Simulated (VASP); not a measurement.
Input of a VASP 6.6.1 run:

File INCAR:

```
  ALGO = Normal
  EDIFF = 1E-7
  EDIFFG = -0.002
  ENCUT = 500
  GGA = CA
  GGA_COMPAT = F
  IBRION = 2
  ISIF = 3
  ISMEAR = 0
  LASPH = T
  LCHARG = F
  LREAL = F
  LWAVE = F
  NELM = 120
  NELMIN = 4
  NSW = 100
  PREC = Accurate
  SIGMA = 0.02
```

File KPOINTS:

```
k-points
0
Gamma
  8 8 8
```

The input POSCAR:

```
ZnS
1.0
    0.0000000000      2.7050000000      2.7050000000
    2.7050000000      0.0000000000      2.7050000000
    2.7050000000      2.7050000000      0.0000000000
Zn S
1 1
Direct
    0.0000000000      0.0000000000      0.0000000000
    0.2500000000      0.2500000000      0.2500000000
```

Potentials or basis: VASP PAW LDA potentials, release 64 (Zn, S).

The run is started by

```console
$ cat potpaw_LDA.64/Zn/POTCAR potpaw_LDA.64/S/POTCAR > POTCAR
$ mpirun -np 1 vasp_std > vasp.out
```

(1) Predict the band gap on the k mesh.

(2) What does it give for the space group after relaxing (to 0.1 Å)?

(3) What does it give for the relaxed cell?

(4) Estimate the relaxed volume.

Answers

(1) 2.15 eV.

(2) F-43m (No. 216).

(3) a = 3.749 Å, b = 3.749 Å, c = 3.749 Å, α = 60.00°, β = 60.00°, γ = 60.00°.

(4) 18.63 Å³/atom.

The LDA cell relaxation behind this (2 atoms in its input) needed 40 s of wall time on one MPI rank of Intel Xeon (Emerald Rapids). The host was shared with other jobs, which can slow a run.
